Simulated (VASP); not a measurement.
# B (P6/mmm) in VASP: a series of runs

The runs below take B through single point, with LDA.

Program: VASP 6.6.1. These are calculated values, not measurements. Logs are shortened: lines on timing, memory, paths and dates and some standing lists are left out, and cuts for length are marked.

## Step 1: The cell of the first run

Symmetry: P6/mmm, No. 191, hexagonal system. The conventional cell has a = 2.831 Å, b = 2.831 Å, c = 2.788 Å, α = 90.00°, β = 90.00°, γ = 120.00°. Within 2.8 Å of B (site symmetry 6/mmm) lie 14 B at 2.15 to 2.79 Å. Within 2.2 Å of B (site symmetry -6m2) lie 9 B at 1.63 to 2.15 Å.

## Step 2: Single point, LDA

File INCAR:

```
SYSTEM = B
PREC = Accurate
ENCUT = 520
EDIFF = 1E-6
ISMEAR = -1
SIGMA = 0.1
LREAL = .FALSE.
LASPH = .TRUE.
NELM = 60
ALGO = Normal
ISIF = 2
LWAVE = .FALSE.
LCHARG = .TRUE.
GGA = CA
LELF = .TRUE.
LVHAR = .TRUE.
NBANDS = 12
```

File KPOINTS:

```
Automatic mesh
0
G
  11 11 15
  0 0 0
```

File POSCAR:

```
B
1.0
    2.8308053026      0.0000000000      0.0000000000
   -1.4154026513      2.4515493052      0.0000000000
    0.0000000000      0.0000000000      2.7879806286
B
3
Direct
    0.0000000000      0.0000000000      0.0000000000
    0.3333333333      0.6666666667      0.5000000000
    0.6666666667      0.3333333333      0.5000000000
```

Potentials or basis: VASP PAW LDA potentials, release 64 (B).

On the command line:

```sh
cat potpaw_LDA.64/B/POTCAR > POTCAR
mpirun -np 1 vasp_std > vasp.out
```

OUTCAR:

```text
SYSTEM = B
   PREC = Accurate
   ENCUT = 520
   EDIFF = 1E-6
   ISMEAR = -1
   LREAL = .FALSE.
   LASPH = .TRUE.
   NELM = 60
   ISIF = 2
   GGA = CA

 ion  position               nearest neighbor table
   1  0.000  0.000  0.000-   2 2.15   3 2.15   2 2.15   3 2.15   2 2.15   2 2.15   3 2.15   3 2.15
                             3 2.15   3 2.15   2 2.15   2 2.15
   2  0.333  0.667  0.500-   3 1.63   3 1.63   3 1.63   1 2.15   1 2.15   1 2.15   1 2.15   1 2.15
                             1 2.15
   3  0.667  0.333  0.500-   2 1.63   2 1.63   2 1.63   1 2.15   1 2.15   1 2.15   1 2.15   1 2.15
                             1 2.15

  LATTYP: Found a hexagonal cell.
 ALAT       =     2.8308053026
 C/A-ratio  =     0.9848719112

  Lattice vectors:

 A1 = (   2.8308053026,   0.0000000000,   0.0000000000)
 A2 = (  -1.4154026513,   2.4515493052,   0.0000000000)
 A3 = (   0.0000000000,   0.0000000000,   2.7879806286)

Analysis of symmetry for initial positions (statically):
=====================================================================
 Subroutine PRICEL returns:
 Original cell was already a primitive cell.

 Routine SETGRP: Setting up the symmetry group for a
 hexagonal supercell.

 Subroutine GETGRP returns: Found 24 space group operations
 (whereof 24 operations were pure point group operations)
 out of a pool of 24 trial point group operations.

The static configuration has the point symmetry D_6h.

Analysis of symmetry for dynamics (positions and initial velocities):
=====================================================================
 Subroutine PRICEL returns:
 Original cell was already a primitive cell.

 Routine SETGRP: Setting up the symmetry group for a
 hexagonal supercell.

 Subroutine GETGRP returns: Found 24 space group operations
 (whereof 24 operations were pure point group operations)
 out of a pool of 24 trial point group operations.

The dynamic configuration has the point symmetry D_6h.

 Subroutine INISYM returns: Found 24 space group operations
 (whereof 24 operations are pure point group operations),
 and found     1 'primitive' translations

----------------------------------------------------------------------------------------

                                     Primitive cell

  volume of cell :      19.3482

  direct lattice vectors                    reciprocal lattice vectors
     2.830805303  0.000000000  0.000000000     0.353256368  0.203952659  0.000000000
    -1.415402651  2.451549305  0.000000000     0.000000000  0.407905318  0.000000000
     0.000000000  0.000000000  2.787980629     0.000000000  0.000000000  0.358682550

  length of vectors
     2.830805303  2.830805303  2.787980629     0.407905318  0.407905318  0.358682550

  position of ions in fractional coordinates (direct lattice)
     0.000000000  0.000000000  0.000000000
     0.333333333  0.666666667  0.500000000
     0.666666667  0.333333333  0.500000000

  ion indices of the primitive-cell ions
   primitive index   ion index
                 1           1
                 2           2
                 3           3

----------------------------------------------------------------------------------------

 KPOINTS: Automatic mesh

Automatic generation of k-mesh.
 Grid dimensions read from file:
 generate k-points for:   11   11   15

 Generating k-lattice:

  Cartesian coordinates                     Fractional coordinates (reciprocal lattice)
     0.032114215  0.018541151  0.000000000     0.090909091  0.000000000  0.000000000
     0.000000000  0.037082302  0.000000000     0.000000000  0.090909091  0.000000000
     0.000000000  0.000000000  0.023912170     0.000000000  0.000000000  0.066666667

  Length of vectors
     0.037082302  0.037082302  0.023912170

  Shift w.r.t. Gamma in fractional coordinates (k-lattice)
     0.000000000  0.000000000  0.000000000

 Subroutine IBZKPT returns following result:
 ===========================================

 Found    128 irreducible k-points:

 Following reciprocal coordinates:
            Coordinates               Weight
  0.000000  0.000000  0.000000      1.000000
  0.090909 -0.000000  0.000000      6.000000
  0.181818 -0.000000  0.000000      6.000000
  0.272727  0.000000  0.000000      6.000000
  0.363636 -0.000000  0.000000      6.000000
  0.454545 -0.000000  0.000000      6.000000
[... 16 lines left out ...]
  0.090909  0.090909  0.066667     12.000000
  0.181818  0.090909  0.066667     24.000000
 [... further k-points ...]
   k-points           NKPTS =    128   k-points in BZ     NKDIM =    128   number of bands    NBANDS=     12
   number of dos      NEDOS =    301   number of ions     NIONS =      3
   total plane-waves  NPLWV =  13824
   dimension x,y,z NGX =    24 NGY =   24 NGZ =   24
   dimension x,y,z NGXF=    48 NGYF=   48 NGZF=   48
   ions per type =               3
   NGX,Y,Z   is equivalent  to a cutoff of  14.09, 14.09, 14.31 a.u.
   NGXF,Y,Z  is equivalent  to a cutoff of  28.19, 28.19, 28.62 a.u.
 SYSTEM =  B
   PREC   = accura    normal or accurate (medium, high low for compatibility)
   ISTART =      0    job   : 0-new  1-cont  2-samecut
   ICHARG =      2    charge: 1-file 2-atom 10-const
   ISPIN  =      1    spin polarized calculation?
   LNONCOLLINEAR =      F non collinear calculations
   LSORBIT =      F    spin-orbit coupling
   LASPH  =      T    aspherical Exc in radial PAW
   ENCUT  =  520.0 eV  38.22 Ry    6.18 a.u.   5.26  5.26  5.18*2*pi/ulx,y,z
   NELM   =     60;   NELMIN=  2; NELMDL= -5     # of ELM steps
   EDIFF  = 0.1E-05   stopping-criterion for ELM
   LREAL  =      F    real-space projection
   EDIFFG = 0.1E-04   stopping-criterion for IOM
   NSW    =      0    number of steps for IOM
   IBRION =     -1    ionic relax: 0-MD 1-quasi-New 2-CG
   NFREE  =      0    steps in history (QN), initial steepest desc. (CG)
   ISIF   =      2    stress and relaxation
   ISYM   =      2    0-nonsym 1-usesym 2-fastsym
   POTIM  = 0.5000    time-step for ionic-motion
   TEBEG  =    0.0;   TEEND  =   0.0 temperature during run
   PSTRESS=    0.0 pullay stress
   NELECT =       9.0000    total number of electrons
   NUPDOWN=      -1.0000    fix difference up-down
   EMIN   =  10.00;   EMAX   =-10.00  energy-range for DOS
   EFERMI =   0.00;   METHOD = LEGACY
   ISMEAR =    -1;   SIGMA  =   0.10  broadening in eV -4-tet -1-fermi 0-gaus
   EFERMI_NEDOS =   21; number of points for ismear=-14 and -15
   IALGO  =     38    algorithm
   IMIX   =      4    mixing-type and parameters
     AMIX     =   0.40;   BMIX     =  1.00
     AMIX_MAG =   1.60;   BMIX_MAG =  1.00
  volume/ion in A,a.u.               =       6.45        43.52
  Fermi-wavevector in a.u.,A,eV,Ry     =   1.268456  2.397035 21.891524  1.608982
  Thomas-Fermi vector in A             =   2.401550
   LORBIT       =      0    0 simple, 1 ext, 2 COOP (PROOUT), +10 PAW based schemes
   GGA     = CA    functional components
   LHFCALC =     F    Hartree Fock is set to
   AEXX    =    0.0000 exact exchange contribution
   IVDW    =     0    specifies the selected vdW correction
   LEPSILON=     F    determine dielectric tensor
   LRPA    =     F    only Hartree local field effects (RPA)
 non-spin polarized calculation
  energy-cutoff  :      520.00
  volume of cell :       19.35
 maximum number of plane-waves:       537
 NGX is ok and might be reduce to    24
   NGX = 11   NGY = 11   NGZ = 11

 number of electron       9.0000000 magnetization

 Free energy of the ion-electron system (eV)
  ---------------------------------------------------
  ext. energy  EPLUGINS =         0.00000000
  ---------------------------------------------------
  free energy    TOTEN  =       -19.35144693 eV

  energy without entropy =      -19.33930809  energy(sigma->0) =      -19.34537751

 E-fermi :   8.7386     XC(G=0): -12.5174

 val. band max:        8.7276950928   @ k =   0.2727   0.2727   0.0667
 cond. band min:       8.8176587556   @ k =   0.2727   0.1818   0.3333
 fundamental gap:      0.0899636629
 Fermi energy:         8.7386078123

 k-point     1 :       0.0000    0.0000    0.0000
  band No.  band energies     occupation
      1      -8.4643      2.00000
      2       4.3012      2.00000
      3       7.5495      1.99999
      4       7.5495      1.99999
      5       9.4946      0.00104
      6       9.4946      0.00104
      7      11.2996      0.00000
      8      18.4877      0.00000
      9      18.6961      0.00000
     10      19.7208      0.00000
     11      21.1152      0.00000
     12      22.6966      0.00000

 k-point     2 :       0.0909   -0.0000    0.0000
  band No.  band energies     occupation
      1      -8.3034      2.00000
      2       4.4932      2.00000
      3       6.1710      2.00000
      4       6.5511      2.00000
      5      10.1272      0.00000
      6      10.7095      0.00000
      7      11.3875      0.00000
      8      18.8653      0.00000
      9      19.1174      0.00000
     10      19.2737      0.00000
     11      20.5898      0.00000
     12      22.5656      0.00000

 k-point     3 :       0.1818   -0.0000    0.0000
  band No.  band energies     occupation
      1      -7.8214      2.00000
      2       3.8640      2.00000
      3       5.0677      2.00000
      4       5.2287      2.00000
      5      10.5596      0.00000
      6      11.6633      0.00000
      7      12.5956      0.00000
      8      17.8852      0.00000
      9      18.6950      0.00000
     10      19.4871      0.00000
     11      20.4777      0.00000
     12      22.4157      0.00000
[... 286 lines left out ...]
 k-point    23 :       0.0909    0.0909    0.0667
  band No.  band energies     occupation
      1      -7.9141      2.00000
      2       4.3336      2.00000
      3       4.9836      2.00000
      4       5.1240      2.00000
      5      10.9747      0.00000
      6      11.7664      0.00000
      7      12.1349      0.00000
      8      18.1473      0.00000
      9      18.2218      0.00000
     10      20.1269      0.00000
     11      20.2787      0.00000
     12      22.5768      0.00000

 k-point    24 :       0.1818    0.0909    0.0667
  band No.  band energies     occupation
      1      -7.2728      2.00000
      2       2.7692      2.00000
      3       3.9112      2.00000
      4       5.1352      2.00000
      5      11.3094      0.00000
      6      12.5451      0.00000
      7      13.3026      0.00000
      8      16.2484      0.00000
      9      17.6048      0.00000
     10      19.3420      0.00000
     11      20.6045      0.00000
     12      23.4901      0.00000

 [... further k-points ...]

------------------------ aborting loop because EDIFF is reached ----------------------------------------

  FORCE on cell =-STRESS in cart. coord.  units (eV):
  Direction    XX          YY          ZZ          XY          YZ          ZX
  --------------------------------------------------------------------------------------
  -------------------------------------------------------------------------------------
  Total        0.0457830      0.0457830      0.0256689      0.0000000     -0.0000000      0.0000000
  in kB        3.7911785      3.7911785      2.1255827      0.0000000     -0.0000000      0.0000000
  external PRESSURE =       3.2359799 kB  Pullay stress =       0.0000000 kB

 VOLUME and BASIS-vectors are now :
 -----------------------------------------------------------------------------
  energy-cutoff  :      520.00
  volume of cell :       19.35
      direct lattice vectors                 reciprocal lattice vectors
     2.830805303  0.000000000  0.000000000     0.353256368  0.203952659  0.000000000
    -1.415402651  2.451549305  0.000000000     0.000000000  0.407905318  0.000000000
     0.000000000  0.000000000  2.787980629     0.000000000  0.000000000  0.358682550

 POSITION                                       TOTAL-FORCE (eV/Angst)
 -----------------------------------------------------------------------------------
      0.00000      0.00000      0.00000         0.000000      0.000000      0.000000
     -0.00000      1.63437      1.39399         0.000000      0.000000     -0.000000
      1.41540      0.81718      1.39399        -0.000000     -0.000000      0.000000
 -----------------------------------------------------------------------------------
    total drift:                                0.000000     -0.000000      0.000000

  FREE ENERGIE OF THE ION-ELECTRON SYSTEM (eV)
  ---------------------------------------------------
  free  energy   TOTEN  =       -19.3514469271 eV

  energy  without entropy=      -19.3393080931  energy(sigma->0) =      -19.34537751
```

It took 10 s on 1 thread of Intel Xeon Platinum 8559C (Emerald Rapids), shared host; peak memory 0.13 GiB.

Results:

- Free energy: -19.3514 eV
- Pressure: 0.3 GPa

Levels at points of the mesh, in eV from the Fermi level:
| k point | band 1 | band 2 | band 3 | band 4 | band 5 | band 6 | band 7 | band 8 | band 9 |
| --- | --- | --- | --- | --- | --- | --- | --- | --- | --- |
| (0.00, 0.00, 0.00) | -17.20 | -4.44 | -1.19 | -1.19 | 0.76 | 0.76 | 2.56 | 9.75 | 9.96 |

(Part 1 of 2 ends here.)
